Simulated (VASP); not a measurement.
Wanted: the native input for a VASP 6.6.1 run.

```yaml
Task: single point
Functional: RPBE
Dispersion: D3(BJ)
Potentials_or_basis: VASP PAW PBE potentials, release 64 (Ti_sv, O)
Cutoff: 600 eV
k_mesh: 9 × 9 × 7
Occupations: fermi-dirac, width 0.05 eV
Spin: no spin polarisation
Dipole_correction: no
Further_INCAR_settings: ALGO = Normal; EDIFF = 1e-06; NBANDS = 16
```

The structure of TiO lies in POSCAR:

```
TiO
1.0
    2.7252415464      0.0000000000      0.0000000000
    0.0000000000      2.7252415464      0.0000000000
    0.0000000000      0.0000000000      3.6370741098
Ti O
1 1
Direct
    0.0000000000      0.0000000000      0.0000000000
    0.0000000000      0.0000000000      0.5000000000
```

The input as run:

INCAR

```
SYSTEM = TiO
PREC = Accurate
ENCUT = 600
EDIFF = 1E-6
ISMEAR = -1
SIGMA = 0.05
LREAL = .FALSE.
LASPH = .TRUE.
NELM = 120
ALGO = Normal
ISIF = 2
LWAVE = .FALSE.
LCHARG = .FALSE.
GGA = RP
IVDW = 12
NBANDS = 16
GGA_COMPAT = .FALSE.
```

KPOINTS

```
regular mesh
0
G
  9 9 7
  0 0 0
```

Potentials or basis: VASP PAW PBE potentials, release 64 (Ti_sv, O).

Launch:

```sh
$ cat potpaw_PBE.64/Ti_sv/POTCAR potpaw_PBE.64/O/POTCAR > POTCAR
$ mpirun -np 1 vasp_std > vasp.out
```

It gave:

```
Pressure                   : 0.0 GPa
Band gap on the k mesh     : zero (bands 9 and 10 overlap by 1.12 eV)
Dispersion energy per atom : -1.339 eV
```

Caveat: the dispersion term is far too large for a dense solid, which distorts pressure and volume; the PAW data sets were made with another functional, which shifts forces and pressure a little; semilocal functionals often make such compounds metallic where correlation or magnetic order opens a gap, which also shifts bond lengths.

Wall time 34 s on 1 thread of Intel Xeon 8481C, on a shared host, peak memory 0.18 GiB.
